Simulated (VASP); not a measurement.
# In4O5 (P1) in VASP: further runs, part 2 of 2

VASP 6.6.1.

### 3 Single point, HSE06

File POSCAR:

```
In4O5
1.0
    2.7435000000      1.5839600000      4.8366670000
   -2.7435000000      1.5839600000      4.8366670000
    0.0000000000     -3.1679210000      4.8366670000
In O
4 5
Direct
    0.3638220000      0.3531830000      0.3517750000
    0.1446400000      0.1456990000      0.1427710000
    0.6431650000      0.6340170000      0.6450530000
    0.8548550000      0.8580500000      0.8599180000
    0.5516270000      0.9533020000      0.2519650000
    0.9474860000      0.2410700000      0.5489890000
    0.2479580000      0.5438560000      0.9594030000
    0.4542070000      0.0509720000      0.7511570000
    0.0528960000      0.7510450000      0.4528560000
```

File INCAR.step1:

```
PREC     = Accurate       # precision mode
ENCUT    = 520            # plane-wave cutoff, eV
EDIFF    = 1E-5           # SCF threshold, eV
ISMEAR   = -1             # smearing method
SIGMA    = 0.01           # smearing width, eV
LREAL    = False          # projectors in reciprocal space
LASPH    = True           # aspherical terms in the spheres
NELM     = 100            # most SCF steps
ALGO     = Normal         # electronic algorithm
ISIF     = 2              # what is computed and relaxed
LWAVE    = True           # write WAVECAR
LCHARG   = False          # write CHGCAR
GGA      = PE             # functional
NBANDS   = 51             # bands
```

File INCAR.step2:

```
PREC     = Accurate       # precision mode
ENCUT    = 520            # plane-wave cutoff, eV
EDIFF    = 1E-6           # SCF threshold, eV
ISMEAR   = -1             # smearing method
SIGMA    = 0.01           # smearing width, eV
LREAL    = False          # projectors in reciprocal space
LASPH    = True           # aspherical terms in the spheres
NELM     = 100            # most SCF steps
ALGO     = Normal         # electronic algorithm
ISIF     = 2              # what is computed and relaxed
LWAVE    = False          # write WAVECAR
LCHARG   = False          # write CHGCAR
GGA      = PE             # functional
LHFCALC  = True           # exact exchange
HFSCREEN = 0.2079         # screening, 1/A
PRECFOCK = Fast         
ISTART   = 1            
NBANDS   = 51             # bands
```

File KPOINTS:

```
regular mesh
0
Gamma
  2 2 2
```

Potentials or basis: VASP PAW PBE potentials, release 64 (In_d, O).

On the command line:

```bash
> cat potpaw_PBE.64/In_d/POTCAR potpaw_PBE.64/O/POTCAR > POTCAR
> cp INCAR.step1 INCAR
> mpirun -np 1 vasp_std > vasp.out
> cp INCAR.step2 INCAR
> mpirun -np 1 vasp_std > vasp.out
```

OUTCAR:

```text
PREC = Accurate
   ENCUT = 520
   EDIFF = 1E-6
   ISMEAR = -1
   LREAL = False
   LASPH = True
   NELM = 100
   ISIF = 2
   GGA = PE
   LHFCALC = True
   HFSCREEN = 0.2079
   PRECFOCK = Fast
   ISTART = 1

 ion  position               nearest neighbor table
   1  0.364  0.353  0.352-   8 2.13   9 2.15   5 2.21   7 2.22   6 2.32   2 3.07   3 3.21   3 3.26
                             3 3.27   2 3.59   2 3.64   2 3.64   4 3.93   4 3.97   4 3.98   4 3.99
   2  0.145  0.146  0.143-   8 2.11   9 2.12   6 2.22   7 2.22   5 2.27   1 3.07   4 3.23   4 3.24
                             4 3.26   1 3.59   1 3.64   1 3.64   3 3.93   3 3.95   3 3.98   3 3.99
   3  0.643  0.634  0.645-   6 2.12   5 2.12   7 2.12   9 2.31   8 2.32   4 3.15   1 3.21   1 3.26
                             1 3.27   4 3.56   4 3.60   4 3.61   2 3.93   2 3.95   2 3.98   2 3.99
   4  0.855  0.858  0.860-   6 2.07   5 2.11   7 2.13   8 2.24   9 2.26   3 3.15   2 3.23   2 3.24
                             2 3.26   3 3.56   3 3.60   3 3.61   1 3.93   1 3.97   1 3.98   1 3.99
   5  0.552  0.953  0.252-   4 2.11   3 2.12   1 2.21   2 2.27
   6  0.947  0.241  0.549-   4 2.07   3 2.12   2 2.22   1 2.32
   7  0.248  0.544  0.959-   3 2.12   4 2.13   2 2.22   1 2.22
   8  0.454  0.051  0.751-   2 2.11   1 2.13   4 2.24   3 2.32
   9  0.053  0.751  0.453-   2 2.12   1 2.15   4 2.26   3 2.31

  LATTYP: Found a trigonal (rhomboedric) cell.
 ALAT       =     5.7817877167
 COS(alpha) =     0.5496858016

  Lattice vectors:

 A1 = (   2.7435000000,   1.5839600000,   4.8366670000)
 A2 = (  -2.7435000000,   1.5839600000,   4.8366670000)
 A3 = (   0.0000000000,  -3.1679210000,   4.8366670000)

Analysis of symmetry for initial positions (statically):
=====================================================================
 Subroutine PRICEL returns:
 Original cell was already a primitive cell.

 Routine SETGRP: Setting up the symmetry group for a
 trigonal (rhombohedral) supercell.

 Subroutine GETGRP returns: Found  1 space group operations
 (whereof  1 operations were pure point group operations)
 out of a pool of 12 trial point group operations.

The static configuration has the point symmetry C_1 .

Analysis of symmetry for dynamics (positions and initial velocities):
=====================================================================
 Subroutine PRICEL returns:
 Original cell was already a primitive cell.

 Routine SETGRP: Setting up the symmetry group for a
 trigonal (rhombohedral) supercell.

 Subroutine GETGRP returns: Found  1 space group operations
 (whereof  1 operations were pure point group operations)
 out of a pool of 12 trial point group operations.

The dynamic configuration has the point symmetry C_1 .

 Subroutine INISYM returns: Found  1 space group operations
 (whereof  1 operations are pure point group operations),
 and found     1 'primitive' translations

----------------------------------------------------------------------------------------

                                     Primitive cell

  volume of cell :     126.1092

  direct lattice vectors                    reciprocal lattice vectors
     2.743500000  1.583960000  4.836667000     0.182248952  0.105221490  0.068917990
    -2.743500000  1.583960000  4.836667000    -0.182248952  0.105221490  0.068917990
     0.000000000 -3.167921000  4.836667000     0.000000000 -0.210442980  0.068917968

  length of vectors
[... 69 lines left out ...]
 SYSTEM =  unknown system
   PREC   = accura    normal or accurate (medium, high low for compatibility)
   ISTART =      1    job   : 0-new  1-cont  2-samecut
   ICHARG =      0    charge: 1-file 2-atom 10-const
   ISPIN  =      1    spin polarized calculation?
   LNONCOLLINEAR =      F non collinear calculations
   LSORBIT =      F    spin-orbit coupling
   LASPH  =      T    aspherical Exc in radial PAW
   ENCUT  =  520.0 eV  38.22 Ry    6.18 a.u.  10.75 10.75 10.75*2*pi/ulx,y,z
   NELM   =    100;   NELMIN=  2; NELMDL=  0     # of ELM steps
   EDIFF  = 0.1E-05   stopping-criterion for ELM
   LREAL  =      F    real-space projection
   EDIFFG = 0.1E-04   stopping-criterion for IOM
   NSW    =      0    number of steps for IOM
   IBRION =     -1    ionic relax: 0-MD 1-quasi-New 2-CG
   NFREE  =      0    steps in history (QN), initial steepest desc. (CG)
   ISIF   =      2    stress and relaxation
   ISYM   =      3    0-nonsym 1-usesym 2-fastsym
   POTIM  = 0.5000    time-step for ionic-motion
   TEBEG  =    0.0;   TEEND  =   0.0 temperature during run
   PSTRESS=    0.0 pullay stress
   NELECT =      82.0000    total number of electrons
   NUPDOWN=      -1.0000    fix difference up-down
   EMIN   =  10.00;   EMAX   =-10.00  energy-range for DOS
   EFERMI =   0.00;   METHOD = LEGACY
   ISMEAR =    -1;   SIGMA  =   0.01  broadening in eV -4-tet -1-fermi 0-gaus
   EFERMI_NEDOS =   21; number of points for ismear=-14 and -15
   IALGO  =     38    algorithm
   IMIX   =      1    mixing-type and parameters
     AMIX     =   0.40;   BMIX     =  1.00
     AMIX_MAG =   1.60;   BMIX_MAG =  1.00
  volume/ion in A,a.u.               =      14.01        94.56
  Fermi-wavevector in a.u.,A,eV,Ry     =   1.418286  2.680172 27.368606  2.011536
  Thomas-Fermi vector in A             =   2.539428
   LORBIT       =      0    0 simple, 1 ext, 2 COOP (PROOUT), +10 PAW based schemes
   GGA     = PE    functional components
   LHFCALC =     T    Hartree Fock is set to
   PRECFOCK=fast      Normal, Fast or Accurate (Low or Medium for compatibility)
   ENCUT4O =  -1.0   cutoff for four orbital integrals eV
   NKREDX  =     1    reduce k-point grid by
   NKREDY  =     1    reduce k-point grid by
   NKREDZ  =     1    reduce k-point grid by
   AEXX    =    0.2500 exact exchange contribution
   HFSCREEN=    0.2079 screening length (either q_TF or 0.3 A-1)
   HFSCREENC=   0.2079 screening length for correlation (either q_TF or 0.3 A-1)
   ENCUTFOCK=  -1.0 apply spherical cutoff to Coloumb kernel
   IVDW    =     0    specifies the selected vdW correction
   LEPSILON=     F    determine dielectric tensor
   LRPA    =     F    only Hartree local field effects (RPA)
 non-spin polarized calculation
  energy-cutoff  :      520.00
  volume of cell :      126.11
 maximum number of plane-waves:      3426
 NGX is ok and might be reduce to    48

 number of electron      81.9999999 magnetization

 Free energy of the ion-electron system (eV)
  ---------------------------------------------------
  ext. energy  EPLUGINS =         0.00000000
  ---------------------------------------------------
  free energy    TOTEN  =       -58.34237314 eV

  energy without entropy =      -58.34237314  energy(sigma->0) =      -58.34237314

 E-fermi :   7.6847     XC(G=0):  -8.9912

 val. band max:        7.3623054802   @ k =   0.5000   0.0000   0.5000
 cond. band min:       8.5775411797   @ k =   0.5000   0.5000   0.5000
 fundamental gap:      1.2152356995
 Fermi energy:         7.6847495406

 k-point     1 :       0.0000    0.0000    0.0000
  band No.  band energies     occupation
      1     -15.0428      2.00000
      2     -14.2961      2.00000
      3     -14.2819      2.00000
      4     -13.9645      2.00000
      5     -13.8605      2.00000
      6      -9.4009      2.00000
[... 421 lines left out ...]
     50      15.1308      0.00000
     51      15.7051      0.00000

------------------------ aborting loop because EDIFF is reached ----------------------------------------

  FORCE on cell =-STRESS in cart. coord.  units (eV):
  Direction    XX          YY          ZZ          XY          YZ          ZX
  --------------------------------------------------------------------------------------
  -------------------------------------------------------------------------------------
  Total        0.3274279      1.6919072      2.0296196     -0.8370941     -0.4655538     -1.2234668
  in kB        4.1598677     21.4951475     25.7856769    -10.6350158     -5.9147143    -15.5437592
  external PRESSURE =      17.1468973 kB  Pullay stress =       0.0000000 kB

 VOLUME and BASIS-vectors are now :
 -----------------------------------------------------------------------------
  energy-cutoff  :      520.00
  volume of cell :      126.11
      direct lattice vectors                 reciprocal lattice vectors
     2.743500000  1.583960000  4.836667000     0.182248952  0.105221490  0.068917990
    -2.743500000  1.583960000  4.836667000    -0.182248952  0.105221490  0.068917990
     0.000000000 -3.167921000  4.836667000     0.000000000 -0.210442980  0.068917968

 POSITION                                       TOTAL-FORCE (eV/Angst)
 -----------------------------------------------------------------------------------
      0.02919      0.02131      5.16933         0.288148      0.716647      1.099080
     -0.00291      0.00760      2.09481        -0.985051     -0.180510     -0.966520
      0.02510     -0.02047      9.29721        -0.085001      0.097484      0.556633
     -0.00877     -0.01098     12.44389         0.402891     -0.130232     -0.445001
     -1.10200      1.58554      8.49751         0.152976     -0.321868     -0.352136
      1.93805      0.14347      8.40393        -0.139867      0.374345      0.866790
     -0.81180     -1.78511      8.47005        -0.269331      0.331927     -0.057831
      1.10628     -1.57942      6.07648         0.362429     -0.258388     -0.306779
     -1.91537     -0.16120      6.07871         0.272807     -0.629405     -0.394237
 -----------------------------------------------------------------------------------
    total drift:                                0.000108      0.000025      0.000435

  FREE ENERGIE OF THE ION-ELECTRON SYSTEM (eV)
  ---------------------------------------------------
  free  energy   TOTEN  =       -58.3423731407 eV

  energy  without entropy=      -58.3423731407  energy(sigma->0) =      -58.34237314
```

It took 25 min on 1 thread of Oxide Virtual Turin-like, shared host; peak memory 0.42 GiB.

Results:

| Property | Result |
| --- | --- |
| Free energy | -58.3424 eV |
| Pressure | 1.7 GPa |
| Largest force | 1.392 eV/Å |
| Band gap on the k mesh | 1.22 eV (least direct gap 1.52 eV) |

Forces in eV/Å, atoms in the order of the input:
```
In   0.288  0.717  1.099
In  -0.985 -0.181 -0.967
In  -0.085  0.097  0.557
In   0.403 -0.130 -0.445
O    0.153 -0.322 -0.352
O   -0.140  0.374  0.867
O   -0.269  0.332 -0.058
O    0.362 -0.258 -0.307
O    0.273 -0.629 -0.394
```

Levels at points of the mesh, in eV from the valence-band top:
```tsv
k point	band 38	band 39	band 40	band 41	band 42	band 43	band 44	band 45
(0.00, 0.00, 0.00)	-3.65	-3.51	-3.40	-3.19	2.71	3.23	4.36	4.59
(0.50, 0.00, 0.00)	-4.16	-3.81	-3.58	-0.41	1.25	2.89	3.25	5.47
(0.00, 0.50, 0.00)	-4.13	-3.72	-3.53	-0.56	1.69	3.33	3.97	4.93
(0.00, 0.00, 0.50)	-4.11	-3.69	-3.54	-0.56	1.66	3.37	4.05	5.02
(0.50, 0.50, 0.00)	-4.10	-3.73	-3.49	-0.01	1.55	3.04	3.74	4.64
(0.50, 0.00, 0.50)	-4.12	-3.69	-3.53	0.00	1.52	3.22	3.63	4.64
(0.00, 0.50, 0.50)	-3.88	-3.68	-3.59	-0.47	2.59	3.23	3.53	5.01
(0.50, 0.50, 0.50)	-3.96	-3.75	-3.61	-0.67	1.22	3.49	3.73	6.05
```

Caveat: the k points lie up to 0.70 Å⁻¹ apart; the PAW data sets were made with another functional, which shifts forces and pressure a little; spin-orbit coupling is left out, which moves the levels of the heavy elements.
